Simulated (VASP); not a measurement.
# In7GaP8 (a cell with a defect) in VASP: a series of runs

In7GaP8 (a cell with a defect) is run at these levels: PBE; tasks: relaxation of the atoms.

All numbers are computed with VASP 6.6.1; they aren't measurements. Logs are shortened: lines on timing, memory, paths and dates and some standing lists are left out, and cuts for length are marked.

## Step 1: The cell of the first run

The cell holds a defect, 16 atoms: a = 8.428 Å, b = 8.428 Å, c = 8.428 Å, α = 60.00°, β = 60.00°, γ = 60.00°.

## Step 2: Relaxation of the atoms, PBE, collinear spin

INCAR

```
SYSTEM = In7GaP8
ALGO = Normal
EDIFF = 1E-7
EDIFFG = -0.025
ENCUT = 520
GGA = PE
IBRION = 2
ISIF = 2
ISMEAR = 0
ISPIN = 2
LASPH = .True.
LCHARG = .False.
LORBIT = 11
LREAL = Auto
LWAVE = .False.
MAGMOM = 0.2 0 0 0 0 0 0 0 0.2 0 0 0 0.2 0.2 0.2 0
NELECT = 145.0
NELM = 150
NSW = 65
PREC = Accurate
SIGMA = 0.02
```

KPOINTS

```
k-points
0
Gamma
  1 1 1
  0 0 0
```

POSCAR

```
In7GaP8
1.0
    0.0000000000      5.9597880289     -5.9597880289
    5.9597880289      5.9597880289      0.0000000000
    5.9597880289      0.0000000000     -5.9597880289
Ga In P
1 7 8
Direct
    0.5000000000      0.5000000000      0.0000000000
    0.5000727627     -0.0000727627      0.0000727627
    0.9999272373      0.5000727627      0.0000727627
    0.9999272373     -0.0000727627      0.0000727627
    0.5000727627      0.5000727627      0.4999272373
    0.5000727627     -0.0000727627      0.4999272373
    0.9999272373      0.5000727627      0.4999272373
    1.0000000000      0.0000000000      0.5000000000
    0.3813270777      0.3813270777      0.3560187669
    0.3740330620      0.8753223127      0.3753223127
    0.8753223127      0.3740330620      0.3753223127
    0.8753223127      0.8753223127      0.3753223127
    0.3813270777      0.3813270777      0.8813270777
    0.3813270777      0.8560187669      0.8813270777
    0.8560187669      0.3813270777      0.8813270777
    0.8753223127      0.8753223127      0.8740330620
```

Potentials or basis: VASP PAW PBE potentials, release 64 (Ga_d, In_d, P).

Run with:

```bash
$ cat potpaw_PBE.64/Ga_d/POTCAR potpaw_PBE.64/In_d/POTCAR potpaw_PBE.64/P/POTCAR > POTCAR
$ mpirun -np 1 vasp_gam > vasp.out
```

OUTCAR:

```text
SYSTEM = In7GaP8
   EDIFF = 1E-7
   EDIFFG = -0.025
   ENCUT = 520
   GGA = PE
   IBRION = 2
   ISIF = 2
   ISMEAR = 0
   ISPIN = 2
   LASPH = .True.
   LORBIT = 11
   LREAL = Auto
   NELECT = 145.0
   NELM = 150
   NSW = 65
   PREC = Accurate

 ion  position               nearest neighbor table
   1  0.500  0.500  0.000-   9 2.45  13 2.45  14 2.45  15 2.45
   2  0.500  1.000  0.000-  10 2.58  16 2.58  14 2.63  13 2.63
   3  1.000  0.500  0.000-  11 2.58  16 2.58  15 2.63  13 2.63
   4  1.000  1.000  0.000-  16 2.58  12 2.58  15 2.63  14 2.63
   5  0.500  0.500  0.500-  10 2.58  11 2.58   9 2.63  13 2.63
   6  0.500  1.000  0.500-  10 2.58  12 2.58   9 2.63  14 2.63
[... 8 lines left out ...]
  15  0.856  0.381  0.881-   1 2.45   3 2.63   4 2.63   7 2.63
  16  0.875  0.875  0.874-   8 2.57   4 2.58   2 2.58   3 2.58

  LATTYP: Found a face centered cubic cell.
 ALAT       =    11.9195760578

  Lattice vectors:

 A1 = (   0.0000000000,   5.9597880289,  -5.9597880289)
 A2 = (   5.9597880289,   5.9597880289,   0.0000000000)
 A3 = (   5.9597880289,   0.0000000000,  -5.9597880289)

Analysis of symmetry for initial positions (statically):
=====================================================================
 Subroutine PRICEL returns:
 Original cell was already a primitive cell.

 Routine SETGRP: Setting up the symmetry group for a
 face centered cubic supercell.

 Subroutine GETGRP returns: Found 24 space group operations
 (whereof  4 operations were pure point group operations)
 out of a pool of 48 trial point group operations.

The static configuration has the point symmetry C_2v.
 The point group associated with its full space group is T_d .

Analysis of symmetry for dynamics (positions and initial velocities):
=====================================================================
 Subroutine PRICEL returns:
 Original cell was already a primitive cell.

 Routine SETGRP: Setting up the symmetry group for a
 face centered cubic supercell.

 Subroutine GETGRP returns: Found 24 space group operations
 (whereof  4 operations were pure point group operations)
 out of a pool of 48 trial point group operations.

The dynamic configuration has the point symmetry C_2v.
 The point group associated with its full space group is T_d .

Analysis of structural, dynamic, and magnetic symmetry:
[... 156 lines left out ...]
--------------------------------------- Ionic step        1  -------------------------------------------

 number of electron     145.0000043 magnetization       0.9999876

 Free energy of the ion-electron system (eV)
  ---------------------------------------------------
  ext. energy  EPLUGINS =         0.00000000
  ---------------------------------------------------
  free energy    TOTEN  =       -48.70792313 eV

  energy without entropy =      -48.70792252  energy(sigma->0) =      -48.70792282

------------------------ aborting loop because EDIFF is reached ----------------------------------------

  FORCE on cell =-STRESS in cart. coord.  units (eV):
  Direction    XX          YY          ZZ          XY          YZ          ZX
  --------------------------------------------------------------------------------------
  -------------------------------------------------------------------------------------
  Total       20.0415461     20.0415461     20.0415461      0.0000000     -0.0000000     -0.0000000
  in kB       75.8436751     75.8436751     75.8436751      0.0000000     -0.0000000     -0.0000000
  external PRESSURE =      75.8436751 kB  Pullay stress =       0.0000000 kB
[... 287 lines left out ...]
--------------------------------------- Ionic step        7  -------------------------------------------

 number of electron     145.0000029 magnetization       0.9999984

 Free energy of the ion-electron system (eV)
  ---------------------------------------------------
  ext. energy  EPLUGINS =         0.00000000
  ---------------------------------------------------
  free energy    TOTEN  =       -48.72424694 eV

  energy without entropy =      -48.72424683  energy(sigma->0) =      -48.72424689

 E-fermi :   4.8949     XC(G=0):  -8.9133

 val. band max:        4.8269511875   @ k =   0.0000   0.0000   0.0000
 cond. band min:       4.9627698215   @ k =   0.0000   0.0000   0.0000
 fundamental gap:      0.1358186339
 Fermi energy:         4.8948604624

 spin component 1

 k-point     1 :       0.0000    0.0000    0.0000
  band No.  band energies     occupation
      1      -9.8985      1.00000
      2      -9.8985      1.00000
      3      -9.8985      1.00000
      4      -9.8510      1.00000
      5      -9.8510      1.00000
      6      -9.8510      1.00000
[... 76 lines left out ...]
     83       6.8525      0.00000
     84       8.4731      0.00000
 Fermi energy:         4.8948604624

 spin component 2

 k-point     1 :       0.0000    0.0000    0.0000
  band No.  band energies     occupation
      1      -9.8854      1.00000
      2      -9.8854      1.00000
      3      -9.8854      1.00000
      4      -9.8231      1.00000
      5      -9.8231      1.00000
      6      -9.8231      1.00000
[... 76 lines left out ...]
     83       6.8945      0.00000
     84       8.5341      0.00000
 [bands above 84 left out]

------------------------ aborting loop because EDIFF is reached ----------------------------------------

  FORCE on cell =-STRESS in cart. coord.  units (eV):
  Direction    XX          YY          ZZ          XY          YZ          ZX
  --------------------------------------------------------------------------------------
  -------------------------------------------------------------------------------------
  Total       19.7822695     19.7822695     19.7822695     -0.0000000     -0.0000000     -0.0000000
  in kB       74.8624885     74.8624885     74.8624885     -0.0000000     -0.0000000     -0.0000000
  external PRESSURE =      74.8624885 kB  Pullay stress =       0.0000000 kB
[... 31 lines left out ...]
  FREE ENERGIE OF THE ION-ELECTRON SYSTEM (eV)
  ---------------------------------------------------
  free  energy   TOTEN  =       -48.7242469435 eV

  energy  without entropy=      -48.7242468325  energy(sigma->0) =      -48.72424689

 reached required accuracy - stopping structural energy minimisation

 total charge

# of ion       s       p       d       tot
------------------------------------------
    1        0.846   0.743  10.014  11.603
    2        0.772   0.740   9.900  11.412
    3        0.772   0.740   9.900  11.412
    4        0.772   0.740   9.900  11.412
    5        0.772   0.740   9.900  11.412
    6        0.772   0.740   9.900  11.412
[... 8 lines left out ...]
   15        0.991   1.581   0.000   2.572
   16        0.967   1.610   0.000   2.577
--------------------------------------------------
tot         14.062  18.721  79.324 112.107

 magnetization (x)

# of ion       s       p       d       tot
------------------------------------------
    1        0.106   0.007  -0.001   0.113
    2        0.041   0.002  -0.000   0.042
    3        0.041   0.002  -0.000   0.042
    4        0.041   0.002  -0.000   0.042
    5        0.041   0.002  -0.000   0.042
    6        0.041   0.002  -0.000   0.042
[... 8 lines left out ...]
   15        0.056   0.004   0.000   0.060
   16        0.025  -0.001   0.000   0.024
--------------------------------------------------
tot          0.690   0.028  -0.003   0.715
```

CONTCAR:

```text
In7GaP8
   1.00000000000000
     0.0000000000000000    5.9597880289000003   -5.9597880289000003
     5.9597880289000003    5.9597880289000003    0.0000000000000000
     5.9597880289000003    0.0000000000000000   -5.9597880289000003
  Ga              In              P
     1     7     8
Direct
     0.5000000000000000    0.5000000000000000    0.0000000000000000
     0.4980140416277962    0.0019859583722038    0.9980140416277962
     0.0019859583722038    0.4980140416277962    0.9980140416277962
     0.0019859583722038    0.0019859583722038    0.9980140416277962
     0.4980140416277962    0.4980140416277962    0.5019859583722038
     0.4980140416277962    0.0019859583722038    0.5019859583722038
[... 8 lines left out ...]
     0.8546774871225427    0.3817741709591524    0.8817741709591524
     0.8752634093749869    0.8752634093749869    0.8742097719750409

  0.00000000E+00  0.00000000E+00  0.00000000E+00
  0.00000000E+00  0.00000000E+00  0.00000000E+00
  0.00000000E+00  0.00000000E+00  0.00000000E+00
  0.00000000E+00  0.00000000E+00  0.00000000E+00
  0.00000000E+00  0.00000000E+00  0.00000000E+00
  0.00000000E+00  0.00000000E+00  0.00000000E+00
[... 8 lines left out ...]
  0.00000000E+00  0.00000000E+00  0.00000000E+00
  0.00000000E+00  0.00000000E+00  0.00000000E+00
```

Run time: 11 min. Hardware: 1 thread of Intel Xeon Platinum 8488C (Sapphire Rapids), shared host; peak memory 0.77 GiB.

Results:

```yaml
Free_energy: -48.7242 eV
Energy_gained_by_relaxing: 1.0 meV/atom
Ionic_steps: 7
Largest_force_after_relaxing: 0.011 eV/Å
Net_moment: 1.00 μB per cell
Site_moments: Ga +0.11; In +0.04, +0.01 (each value once); P +0.06, +0.02 (each value once) μB
Valence_electrons_inside_the_program's_atomic_spheres: Ga 11.60; In 11.41, 11.44 (each value once); P 2.57, 2.58 (each value once)
```

Forces in eV/Å, atoms in the order of the input:
```
Ga   0.000  0.000  0.000
In   0.000  0.000 -0.005
In   0.005  0.000  0.000
In   0.000 -0.005  0.000
In   0.000  0.005  0.000
In  -0.005  0.000  0.000
In   0.000  0.000  0.005
In   0.000  0.000  0.000
P   -0.003  0.003  0.003
P   -0.006  0.006 -0.006
P    0.006  0.006  0.006
P   -0.006 -0.006  0.006
P    0.003  0.003 -0.003
P   -0.003 -0.003 -0.003
P    0.003 -0.003  0.003
P    0.006 -0.006 -0.006
```

Step by step:
```csv
step,energy change (eV),largest force (eV/Å),pressure (GPa)
1,0.0000,0.1911,7.58
2,-0.0102,0.1267,7.50
3,-0.0138,0.0682,7.49
4,-0.0156,0.0434,7.48
5,-0.0161,0.0285,7.49
6,-0.0161,0.0299,7.49
7,-0.0163,0.0110,7.49
```

Final structure:
```
Ga In P
1.0
     0.00000    5.95979   -5.95979
     5.95979    5.95979    0.00000
     5.95979    0.00000   -5.95979
Ga In P
1 7 8
Direct
  0.50000 0.50000 0.00000
  0.49801 0.00199 0.99801
  0.00199 0.49801 0.99801
  0.00199 0.00199 0.99801
  0.49801 0.49801 0.50199
  0.49801 0.00199 0.50199
  0.00199 0.49801 0.50199
  0.00000 0.00000 0.50000
  0.38177 0.38177 0.35468
  0.37421 0.87526 0.37526
  0.87526 0.37421 0.37526
  0.87526 0.87526 0.37526
  0.38177 0.38177 0.88177
  0.38177 0.85468 0.88177
  0.85468 0.38177 0.88177
  0.87526 0.87526 0.87421
```

Caveat: the k points lie up to 0.91 Å⁻¹ apart, too coarse for converged energies, forces and pressures; the cell carries a net charge on a neutralising background, which shifts energy and pressure; the cell is charged against a uniform background, so pressure and absolute levels hang on convention; spin-orbit coupling is left out, which moves the levels of the heavy elements.

## Step 3: Relaxation of the atoms, PBE

INCAR

```
SYSTEM = In7GaP8
  ALGO = Normal
  EDIFF = 1E-6
  EDIFFG = -0.025
  ENCUT = 520
  GGA = PE
  IBRION = 2
  ISIF = 2
  ISMEAR = 0
  KPAR = 4
  LASPH = .TRUE.
  LCHARG = .FALSE.
  LREAL = Auto
  LWAVE = .FALSE.
  NELM = 80
  NSW = 65
  PREC = Accurate
  SIGMA = 0.02
```

KPOINTS

```
k-points
0
G
  4 4 4
  0 0 0
```

POSCAR

```
In7GaP8
1.0
    0.0000000000      5.9597880289     -5.9597880289
    5.9597880289      5.9597880289      0.0000000000
    5.9597880289      0.0000000000     -5.9597880289
Ga In P
1 7 8
Direct
    0.5000000000      0.5000000000      0.0000000000
    0.5000000000      0.0000000000      0.0000000000
    1.0000000000      0.5000000000      0.0000000000
    1.0000000000      0.0000000000      0.0000000000
    0.5000000000      0.5000000000      0.5000000000
    0.5000000000      0.0000000000      0.5000000000
    1.0000000000      0.5000000000      0.5000000000
    1.0000000000      0.0000000000      0.5000000000
    0.3750000000      0.3750000000      0.3750000000
    0.3750000000      0.8750000000      0.3750000000
    0.8750000000      0.3750000000      0.3750000000
    0.8750000000      0.8750000000      0.3750000000
    0.3750000000      0.3750000000      0.8750000000
    0.3750000000      0.8750000000      0.8750000000
    0.8750000000      0.3750000000      0.8750000000
    0.8750000000      0.8750000000      0.8750000000
```

Potentials or basis: VASP PAW PBE potentials, release 64 (Ga_d, In_d, P).

Run with:

```bash
$ cat potpaw_PBE.64/Ga_d/POTCAR potpaw_PBE.64/In_d/POTCAR potpaw_PBE.64/P/POTCAR > POTCAR
$ mpirun -np 4 vasp_std > vasp.out
```

Run time: 8.4 min. Hardware: 4 MPI ranks of Intel Xeon Platinum 8488C (Sapphire Rapids), shared host; peak memory 0.75 GiB.

Results (log left out):

```
Free energy                  : -67.7183 eV
Energy gained by relaxing    : 12.0 meV/atom
Ionic steps                  : 6
Pressure after relaxing      : -1.7 GPa
Largest force after relaxing : 0.013 eV/Å
Band gap on the k mesh       : 0.30 eV
```

Forces on the atoms (eV/Å):
```
Ga   0.000  0.000  0.000
In   0.000  0.000  0.007
In  -0.007  0.000  0.000
In   0.000  0.007  0.000
In   0.000 -0.007  0.000
In   0.007  0.000  0.000
In   0.000  0.000 -0.007
In   0.000  0.000  0.000
P   -0.008  0.008  0.008
P    0.002 -0.002  0.002
P   -0.002 -0.002 -0.002
P    0.002  0.002 -0.002
P    0.008  0.008 -0.008
P   -0.008 -0.008 -0.008
P    0.008 -0.008  0.008
P   -0.002  0.002  0.002
```

Step by step:
```tsv
step	energy change (eV)	largest force (eV/Å)	pressure (GPa)
1	0.0000	0.8796	-1.34
2	-0.1227	0.5454	-1.54
3	-0.1896	0.0935	-1.66
4	-0.1903	0.1006	-1.66
5	-0.1903	0.0960	-1.66
6	-0.1925	0.0132	-1.68
```

Final structure:
```
Ga In P
1.0
     0.00000    5.95979   -5.95979
     5.95979    5.95979    0.00000
     5.95979    0.00000   -5.95979
Ga In P
1 7 8
Direct
  0.50000 0.50000 0.00000
  0.50015 0.99985 0.00015
  0.99985 0.50015 0.00015
  0.99985 0.99985 0.00015
  0.50015 0.50015 0.49985
  0.50015 0.99985 0.49985
  0.99985 0.50015 0.49985
  0.00000 0.00000 0.50000
  0.38002 0.38002 0.35995
  0.37473 0.87509 0.37509
  0.87509 0.37473 0.37509
  0.87509 0.87509 0.37509
  0.38002 0.38002 0.88002
  0.38002 0.85995 0.88002
  0.85995 0.38002 0.88002
  0.87509 0.87509 0.87473
```

Levels at points of the mesh, in eV from the valence-band top:
| k point | band 70 | band 71 | band 72 | band 73 | band 74 | band 75 |
| --- | --- | --- | --- | --- | --- | --- |
| (0.00, 0.00, 0.00) | 0.00 | 0.00 | 0.00 | 0.30 | 1.18 | 1.36 |
| (0.50, 0.00, 0.00) | -0.54 | -0.45 | -0.45 | 1.40 | 1.73 | 2.40 |
| (0.50, 0.50, 0.00) | -0.97 | -0.94 | -0.80 | 2.33 | 2.39 | 2.78 |

Caveat: semilocal functionals underestimate gaps, and a narrow one can read as zero; spin-orbit coupling is left out, which moves the levels of the heavy elements.
